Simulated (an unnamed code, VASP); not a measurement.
Two plane-wave programs on LaRe

```
CELL_PARAMETERS angstrom
3.58355 0.00000 0.00000
0.00000 3.58355 0.00000
0.00000 0.00000 3.58355
ATOMIC_POSITIONS crystal
La 0.00000 0.00000 0.02232
Re 0.50000 0.50000 0.50000
```

Alike in both runs: task single point; functional PBE; k mesh 10 × 10 × 10; occupations gaussian, width 0.05 eV; no spin polarisation.

```csv
,VASP,unnamed code
version,VASP 6.6.1,unnamed code
potentials or method,"VASP PAW PBE potentials, release 64 (La, Re)","scalar-relativistic, plane waves, PAW"
plane-wave cutoff (eV),520,420
valence electrons in the cell,18,26
```

VASP gave:

| Item | Value |
| --- | --- |
| gap on the k mesh at the Fermi level (eV) | none |
| pressure (GPa) | 0.1 |
| traceless stress, the component that is largest in VASP (GPa) | -0.12 |
| rms of the force components (eV/Å) | 0.163 |

**Question.** Which values does the unnamed code return?

**Answer.** gap on the k mesh at the Fermi level (eV): none; pressure (GPa): 0.1; traceless stress, the component that is largest in VASP (GPa): -0.12; rms of the force components (eV/Å): 0.159.

Atom by atom the forces differ by 0.003 eV/Å (rms over components). A gap of «none» marks a metal or a gap that the smearing closes. The functional is the same, so the differences come from potentials, cutoffs and numerics. VASP's potentials hold 18 valence electrons a cell and the unnamed code's 26, so a difference there can come from the potentials and not from the codes.

Spin-orbit coupling is off throughout.

Cost of the runs:

- unnamed code: 6.1 s of wall time on 2 threads of an Arm Neoverse V2, started by `dft run input.yaml --threads 2 --pin off --max-ram 2662MiB --backend cpu --events-out ev --progress --plain --runs-dir out`.

Each time is that of a single run on a shared host, so it is rough. A time includes anything else that the run computed. The unnamed code was a development build. These times show the scale of the cost.
